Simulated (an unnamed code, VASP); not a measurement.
Two plane-wave programs on Ta2CN4

```xyz
7
Lattice="-1.5995 2.0975 6.9324 1.5995 -2.0975 6.9324 1.5995 2.0975 -6.9324" Properties=species:S:1:pos:R:3 pbc="T T T"
Ta    0.0000    2.0975    4.1539
Ta    1.5995    0.0000    2.7785
C     0.0000    0.0000    0.0000
N     0.0000    0.0000    9.6965
N     0.0000    0.0000    4.1684
N     0.0000    0.0000   12.6390
N     0.0000    0.0000    1.2258
```

Alike in both runs: task single point; functional r2SCAN; k mesh 12 × 12 × 12; occupations gaussian, width 0.1 eV; no spin polarisation.

```csv
,VASP,unnamed code
version,VASP 6.6.1,unnamed code
potentials or method,"VASP PAW PBE potentials, release 64 (Ta_pv, C, N)","scalar-relativistic, plane waves, PAW"
plane-wave cutoff (eV),520,500
valence electrons in the cell,46,50
```

The unnamed code gave:

| Quantity | Value |
| --- | --- |
| gap on the k mesh at the Fermi level (eV) | none |
| pressure (GPa) | -3.9 |
| traceless stress, the component that is largest in VASP (GPa) | -1.86 |
| rms of the force components (eV/Å) | 0.182 |

Task: Which values does VASP return?

Result: gap on the k mesh at the Fermi level (eV): none; pressure (GPa): -3.0; traceless stress, the component that is largest in VASP (GPa): -1.39; rms of the force components (eV/Å): 0.126.

VASP's potentials were made for PBE, not for r2SCAN. Atom by atom the forces differ by 0.058 eV/Å (rms over components). A gap of «none» marks a metal or a gap that the smearing closes. VASP's potentials hold 46 valence electrons a cell and the unnamed code's 50, so a difference there can come from the potentials and not from the codes.

Spin-orbit coupling is off throughout. Noted on VASP's run: the standard files for N, O and F lose accuracy on very short bonds.

Time and hardware:

- unnamed code: 83 s of wall time on 1 thread of an Arm Neoverse V2, started by `dft run input.yaml --threads 1 --pin off --max-ram 2560MiB --backend cpu --events-out ev --progress --plain --runs-dir out`.

Each time is that of a single run on a host shared with other jobs, which can slow it. A time includes anything else that the run computed. The unnamed code was a development build.
